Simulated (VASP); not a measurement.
Set up this calculation in VASP 6.6.1, as the native input.

| Item | Value |
| --- | --- |
| Task | single point |
| Functional | PBE |
| Potentials or basis | VASP PAW PBE potentials, release 64 (Mg, Se) |
| Cutoff | 600 eV |
| k mesh | 6 × 6 × 4 |
| Occupations | gaussian, width 0.1 eV |
| Spin | no spin polarisation |
| Dipole correction | no |
| Further INCAR settings | ALGO = Normal; EDIFF = 1e-06; NBANDS = 16 |

The structure of MgSe lies in POSCAR:

```
MgSe
1.0
    4.4073178783      0.0000000000      0.0000000000
   -2.2036589391      3.8168492452      0.0000000000
    0.0000000000      0.0000000000      5.7758613890
Mg Se
2 2
Direct
    0.3333333333      0.6666666667      0.7500000000
    0.6666666667      0.3333333333      0.2500000000
    0.3333333333      0.6666666667      0.2500000000
    0.6666666667      0.3333333333      0.7500000000
```

The input as run:

INCAR

```
  ALGO = Normal
  EDIFF = 1E-6
  ENCUT = 600
  GGA = PE
  GGA_COMPAT = False
  ISIF = 2
  ISMEAR = 0
  LASPH = True
  LCHARG = False
  LREAL = False
  LWAVE = False
  NBANDS = 16
  NELM = 120
  PREC = Accurate
  SIGMA = 0.1
```

KPOINTS

```
k-points
0
Gamma
  6 6 4
```

Potentials or basis: VASP PAW PBE potentials, release 64 (Mg, Se).

Run with:

```console
$ cat potpaw_PBE.64/Mg/POTCAR potpaw_PBE.64/Se/POTCAR > POTCAR
$ mpirun -np 1 vasp_std > vasp.out
```

It gave:

- Pressure: 2.2 GPa
- Band gap on the k mesh: 1.95 eV, direct

Run time: 31 s on 1 thread of Intel(R) Xeon(R) Platinum 8375C CPU @ 2.90GHz (Ice Lake), with other jobs on the host, peak memory 0.25 GiB.
